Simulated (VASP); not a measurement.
# Te2Mo (Pmn2_1) in VASP: single point with LDA

Aim: the single point of Te2Mo with LDA.

Everything below comes from runs of VASP 6.6.1. Logs are shortened: lines on timing, memory, paths and dates and some standing lists are left out, and cuts for length are marked.

### Step 1. The cell of the first run

The structure is orthorhombic, space group Pmn2_1 (No. 31). Conventional cell: a = 3.440 Å, b = 6.293 Å, c = 13.336 Å, α = 90.00°, β = 90.00°, γ = 90.00°. Te (site symmetry m) has 3 Mo at 2.76 to 2.78 Å and 10 Te at 3.41 to 3.68 Å within 3.7 Å. Te (site symmetry m) has 3 Mo at 2.67 to 2.68 Å and 9 Te at 3.44 to 3.78 Å within 3.8 Å. Within 3.7 Å of Te (site symmetry m) lie 3 Mo at 2.76 to 2.78 Å and 10 Te at 3.41 to 3.68 Å. Te (site symmetry m) has 3 Mo at 2.67 to 2.68 Å and 9 Te at 3.44 to 3.78 Å within 3.8 Å. Mo (site symmetry m) has 6 Te at 2.68 to 2.78 Å and 4 Mo at 2.86 to 3.44 Å within 3.5 Å. Within 3.5 Å of Mo (site symmetry m) lie 6 Te at 2.67 to 2.78 Å and 4 Mo at 2.86 to 3.44 Å.

### Step 2. Single point, LDA

File INCAR:

```
SYSTEM = Te2Mo
PREC     = Accurate       ! precision mode
ENCUT    = 500            ! plane-wave cutoff, eV
EDIFF    = 1E-6           ! SCF threshold, eV
ISMEAR   = 0              ! smearing method
SIGMA    = 0.1            ! smearing width, eV
LREAL    = .FALSE.        ! projectors in reciprocal space
LASPH    = .TRUE.         ! aspherical terms in the spheres
NELM     = 120            ! most SCF steps
ALGO     = Normal         ! electronic algorithm
ISIF     = 2              ! what is computed and relaxed
LWAVE    = .FALSE.        ! write WAVECAR
LCHARG   = .FALSE.        ! write CHGCAR
NBANDS   = 64             ! bands
GGA_COMPAT= .FALSE.
```

File KPOINTS:

```
regular mesh
0
G
  10 6 4
  0 0 0
```

File POSCAR:

```
Te2Mo
1.0
    3.4399641165      0.0000000000      0.0000000000
    0.0000000000      6.2932442777      0.0000000000
    0.0000000000      0.0000000000     13.3360564518
Te Mo
8 4
Direct
    0.5000000000      0.7120103116      0.9022376326
    0.0000000000      0.2879896884      0.4022376326
    0.0000000000      0.6418944644      0.6602055461
    0.5000000000      0.3581055356      0.1602055461
    0.5000000000      0.1450459995      0.6121368243
    0.0000000000      0.8549540005      0.1121368243
    0.0000000000      0.2058548333      0.8547517647
    0.5000000000      0.7941451667      0.3547517647
    0.0000000000      0.4644349682      0.0146323670
    0.5000000000      0.5355650318      0.5146323670
    0.5000000000      0.1024741658      0.0002358652
    0.0000000000      0.8975258342      0.5002358652
```

Potentials or basis: VASP PAW LDA potentials, release 64 (Te, Mo_sv).

Started as:

```
$ cat potpaw_LDA.64/Te/POTCAR potpaw_LDA.64/Mo_sv/POTCAR > POTCAR
$ mpirun -np 1 vasp_std > vasp.out
```

OUTCAR:

```text
SYSTEM = Te2Mo
   PREC = Accurate
   ENCUT = 500
   EDIFF = 1E-6
   ISMEAR = 0
   LREAL = .FALSE.
   LASPH = .TRUE.
   NELM = 120
   ISIF = 2

 ion  position               nearest neighbor table
   1  0.500  0.712  0.902-   9 2.76   9 2.76  11 2.78   6 3.41   6 3.41   7 3.61   7 3.61   7 3.68
                             7 3.68   3 3.68   3 3.68
   2  0.000  0.288  0.402-  10 2.76  10 2.76  12 2.78   5 3.41   5 3.41   8 3.61   8 3.61   8 3.68
                             8 3.68   4 3.68   4 3.68
   3  0.000  0.642  0.660-  12 2.67  10 2.68  10 2.68   5 3.63   5 3.63   5 3.66   5 3.66   1 3.68
                             1 3.68
   4  0.500  0.358  0.160-  11 2.67   9 2.68   9 2.68   6 3.63   6 3.63   6 3.66   6 3.66   2 3.68
                             2 3.68
   5  0.500  0.145  0.612-  12 2.76  12 2.76  10 2.78   2 3.41   2 3.41   3 3.63   3 3.63   3 3.66
                             3 3.66
   6  0.000  0.855  0.112-  11 2.76  11 2.76   9 2.78   1 3.41   1 3.41   4 3.63   4 3.63   4 3.66
                             4 3.66
   7  0.000  0.206  0.855-  11 2.67  11 2.67   9 2.68   1 3.61   1 3.61   1 3.68   1 3.68
   8  0.500  0.794  0.355-  12 2.67  12 2.67  10 2.68   2 3.61   2 3.61   2 3.68   2 3.68
   9  0.000  0.464  0.015-   4 2.68   4 2.68   7 2.68   1 2.76   1 2.76   6 2.78  11 2.86  11 2.86

  10  0.500  0.536  0.515-   3 2.68   3 2.68   8 2.68   2 2.76   2 2.76   5 2.78  12 2.86  12 2.86

  11  0.500  0.102  0.000-   4 2.67   7 2.67   7 2.67   6 2.76   6 2.76   1 2.78   9 2.86   9 2.86

  12  0.000  0.898  0.500-   3 2.67   8 2.67   8 2.67   5 2.76   5 2.76   2 2.78  10 2.86  10 2.86

  LATTYP: Found a simple orthorhombic cell.
 ALAT       =     3.4399641165
 B/A-ratio  =     1.8294505595
 C/A-ratio  =     3.8768010363

  Lattice vectors:

 A1 = (   3.4399641165,   0.0000000000,   0.0000000000)
 A2 = (   0.0000000000,   6.2932442777,   0.0000000000)
 A3 = (   0.0000000000,   0.0000000000,  13.3360564518)

Analysis of symmetry for initial positions (statically):
=====================================================================
 Subroutine PRICEL returns:
 Original cell was already a primitive cell.

 Routine SETGRP: Setting up the symmetry group for a
 simple orthorhombic supercell.

 Subroutine GETGRP returns: Found  4 space group operations
 (whereof  2 operations were pure point group operations)
 out of a pool of  8 trial point group operations.

The static configuration has the point symmetry C_1h.
 The point group associated with its full space group is C_2v.

Analysis of symmetry for dynamics (positions and initial velocities):
=====================================================================
 Subroutine PRICEL returns:
 Original cell was already a primitive cell.

 Routine SETGRP: Setting up the symmetry group for a
 simple orthorhombic supercell.

 Subroutine GETGRP returns: Found  4 space group operations
 (whereof  2 operations were pure point group operations)
 out of a pool of  8 trial point group operations.

The dynamic configuration has the point symmetry C_1h.
 The point group associated with its full space group is C_2v.

 Subroutine INISYM returns: Found  4 space group operations
 (whereof  2 operations are pure point group operations),
 and found     1 'primitive' translations

----------------------------------------------------------------------------------------

                                     Primitive cell

  volume of cell :     288.7061

  direct lattice vectors                    reciprocal lattice vectors
     3.439964117  0.000000000  0.000000000     0.290700707  0.000000000  0.000000000
     0.000000000  6.293244278  0.000000000     0.000000000  0.158900554  0.000000000
     0.000000000  0.000000000 13.336056452     0.000000000  0.000000000  0.074984686

  length of vectors
     3.439964117  6.293244278 13.336056452     0.290700707  0.158900554  0.074984686

  position of ions in fractional coordinates (direct lattice)
     0.500000000  0.712010312  0.902237633
     0.000000000  0.287989688  0.402237633
     0.000000000  0.641894464  0.660205546
     0.500000000  0.358105536  0.160205546
     0.500000000  0.145045999  0.612136824
     0.000000000  0.854954001  0.112136824
     0.000000000  0.205854833  0.854751765
     0.500000000  0.794145167  0.354751765
     0.000000000  0.464434968  0.014632367
     0.500000000  0.535565032  0.514632367
     0.500000000  0.102474166  0.000235865
     0.000000000  0.897525834  0.500235865

  ion indices of the primitive-cell ions
   primitive index   ion index
                 1           1
                 2           2
                 3           3
                 4           4
                 5           5
                 6           6
                 7           7
                 8           8
                 9           9
                10          10
                11          11
                12          12

----------------------------------------------------------------------------------------

 KPOINTS: regular mesh

Automatic generation of k-mesh.
 Grid dimensions read from file:
 generate k-points for:   10    6    4

 Generating k-lattice:

  Cartesian coordinates                     Fractional coordinates (reciprocal lattice)
     0.029070071  0.000000000  0.000000000     0.100000000  0.000000000  0.000000000
     0.000000000  0.026483426  0.000000000     0.000000000  0.166666667  0.000000000
     0.000000000  0.000000000  0.018746171     0.000000000  0.000000000  0.250000000

  Length of vectors
     0.029070071  0.026483426  0.018746171

  Shift w.r.t. Gamma in fractional coordinates (k-lattice)
     0.000000000  0.000000000  0.000000000

 Subroutine IBZKPT returns following result:
 ===========================================

 Found     72 irreducible k-points:

 Following reciprocal coordinates:
            Coordinates               Weight
  0.000000  0.000000  0.000000      1.000000
  0.100000  0.000000  0.000000      2.000000
  0.200000  0.000000  0.000000      2.000000
  0.300000  0.000000  0.000000      2.000000
  0.400000  0.000000  0.000000      2.000000
  0.500000  0.000000  0.000000      1.000000
[... 16 lines left out ...]
  0.400000  0.500000  0.000000      2.000000
  0.500000  0.500000  0.000000      1.000000
 [... further k-points ...]
   k-points           NKPTS =     72   k-points in BZ     NKDIM =     72   number of bands    NBANDS=     64
   number of dos      NEDOS =    301   number of ions     NIONS =     12
   total plane-waves  NPLWV = 131712
   dimension x,y,z NGX =    28 NGY =   48 NGZ =   98
   dimension x,y,z NGXF=    56 NGYF=   96 NGZF=  196
   ions per type =               8   4
   NGX,Y,Z   is equivalent  to a cutoff of  13.53, 12.68, 12.22 a.u.
   NGXF,Y,Z  is equivalent  to a cutoff of  27.06, 25.36, 24.43 a.u.
 SYSTEM =  Te2Mo
   PREC   = accura    normal or accurate (medium, high low for compatibility)
   ISTART =      0    job   : 0-new  1-cont  2-samecut
   ICHARG =      2    charge: 1-file 2-atom 10-const
   ISPIN  =      1    spin polarized calculation?
   LNONCOLLINEAR =      F non collinear calculations
   LSORBIT =      F    spin-orbit coupling
   LASPH  =      T    aspherical Exc in radial PAW
   ENCUT  =  500.0 eV  36.75 Ry    6.06 a.u.   6.27 11.47 24.31*2*pi/ulx,y,z
   NELM   =    120;   NELMIN=  2; NELMDL= -5     # of ELM steps
   EDIFF  = 0.1E-05   stopping-criterion for ELM
   LREAL  =      F    real-space projection
[... 7 lines left out ...]
   TEBEG  =    0.0;   TEEND  =   0.0 temperature during run
   PSTRESS=    0.0 pullay stress
   NELECT =     104.0000    total number of electrons
   NUPDOWN=      -1.0000    fix difference up-down
   EMIN   =  10.00;   EMAX   =-10.00  energy-range for DOS
   EFERMI =   0.00;   METHOD = LEGACY
   ISMEAR =     0;   SIGMA  =   0.10  broadening in eV -4-tet -1-fermi 0-gaus
   EFERMI_NEDOS =   21; number of points for ismear=-14 and -15
   IALGO  =     38    algorithm
   IMIX   =      4    mixing-type and parameters
     AMIX     =   0.40;   BMIX     =  1.00
     AMIX_MAG =   1.60;   BMIX_MAG =  1.00
  volume/ion in A,a.u.               =      24.06       162.36
  Fermi-wavevector in a.u.,A,eV,Ry     =   1.164843  2.201234 18.461183  1.356859
  Thomas-Fermi vector in A             =   2.301376
   LORBIT       =      0    0 simple, 1 ext, 2 COOP (PROOUT), +10 PAW based schemes
   GGA     = CA    functional components
   LHFCALC =     F    Hartree Fock is set to
   AEXX    =    0.0000 exact exchange contribution
   IVDW    =     0    specifies the selected vdW correction
   LEPSILON=     F    determine dielectric tensor
   LRPA    =     F    only Hartree local field effects (RPA)
 non-spin polarized calculation
 Gauss-broadening in eV      SIGMA  =   0.10
  energy-cutoff  :      500.00
  volume of cell :      288.71
 maximum number of plane-waves:      7372
 NGX is ok and might be reduce to    28
   NGX = 13   NGY = 23   NGZ = 49

 number of electron     103.9999990 magnetization

 Free energy of the ion-electron system (eV)
  ---------------------------------------------------
  ext. energy  EPLUGINS =         0.00000000
  ---------------------------------------------------
  free energy    TOTEN  =       -82.30892731 eV

  energy without entropy =      -82.28723431  energy(sigma->0) =      -82.29808081

 E-fermi :   8.8652     XC(G=0): -10.8357

 val. band max:        8.8577729558   @ k =   0.2000   0.1667   0.0000
 cond. band min:       8.8700368342   @ k =   0.0000   0.3333   0.5000
 fundamental gap:      0.0122638784
 Fermi energy:         8.8652176541

 k-point     1 :       0.0000    0.0000    0.0000
  band No.  band energies     occupation
      1     -51.8843      2.00000
      2     -51.8843      2.00000
      3     -51.8153      2.00000
      4     -51.8153      2.00000
      5     -26.3686      2.00000
      6     -26.3686      2.00000
[... 1597 lines left out ...]
     63      11.1026      0.00000
     64      11.1026      0.00000

 [... further k-points ...]

------------------------ aborting loop because EDIFF is reached ----------------------------------------

  FORCE on cell =-STRESS in cart. coord.  units (eV):
  Direction    XX          YY          ZZ          XY          YZ          ZX
  --------------------------------------------------------------------------------------
  -------------------------------------------------------------------------------------
  Total        0.3036190      0.4120169      0.2434509      0.0000000      0.0000000      0.0000000
  in kB        1.6849366      2.2864921      1.3510330      0.0000000      0.0000000      0.0000000
  external PRESSURE =       1.7741539 kB  Pullay stress =       0.0000000 kB

 VOLUME and BASIS-vectors are now :
 -----------------------------------------------------------------------------
  energy-cutoff  :      500.00
  volume of cell :      288.71
      direct lattice vectors                 reciprocal lattice vectors
     3.439964117  0.000000000  0.000000000     0.290700707  0.000000000  0.000000000
     0.000000000  6.293244278  0.000000000     0.000000000  0.158900554  0.000000000
     0.000000000  0.000000000 13.336056452     0.000000000  0.000000000  0.074984686

 POSITION                                       TOTAL-FORCE (eV/Angst)
 -----------------------------------------------------------------------------------
      1.71998      4.48085     12.03229         0.000000      0.002734     -0.030810
      0.00000      1.81239      5.36426         0.000000     -0.002734     -0.030810
      0.00000      4.03960      8.80454         0.000000      0.004240      0.057014
      1.71998      2.25365      2.13651         0.000000     -0.004240      0.057014
      1.71998      0.91281      8.16349         0.000000      0.003059      0.029452
      0.00000      5.38043      1.49546         0.000000     -0.003059      0.029452
      0.00000      1.29549     11.39902         0.000000      0.002977     -0.056871
      1.71998      4.99775      4.73099         0.000000     -0.002977     -0.056871
      0.00000      2.92280      0.19514         0.000000      0.031854     -0.011890
      1.71998      3.37044      6.86317         0.000000     -0.031854     -0.011890
      1.71998      0.64489      0.00315         0.000000     -0.031661      0.013106
      0.00000      5.64835      6.67117         0.000000      0.031661      0.013106
 -----------------------------------------------------------------------------------
    total drift:                                0.000000      0.000000      0.000572

  FREE ENERGIE OF THE ION-ELECTRON SYSTEM (eV)
  ---------------------------------------------------
  free  energy   TOTEN  =       -82.3089273125 eV

  energy  without entropy=      -82.2872343085  energy(sigma->0) =      -82.29808081
```

Wall time 39 min (1 thread of Oxide Virtual Turin-like, shared host); peak memory 0.88 GiB.

What came out:

```
Free energy            : -82.3089 eV
Pressure               : 0.2 GPa
Largest force          : 0.057 eV/Å
Band gap on the k mesh : zero (bands 52 and 53 overlap by 0.44 eV)
```

Forces on the atoms (eV/Å):
```
Te   0.000  0.003 -0.031
Te   0.000 -0.003 -0.031
Te   0.000  0.004  0.057
Te   0.000 -0.004  0.057
Te   0.000  0.003  0.029
Te   0.000 -0.003  0.029
Te   0.000  0.003 -0.057
Te   0.000 -0.003 -0.057
Mo   0.000  0.032 -0.012
Mo   0.000 -0.032 -0.012
Mo   0.000 -0.032  0.013
Mo   0.000  0.032  0.013
```

Stress tensor (GPa, compression positive):
```
0.17 0.00 0.00
0.00 0.23 0.00
0.00 0.00 0.14
```

Caveat: spin-orbit coupling is left out, which moves the levels of the heavy elements.
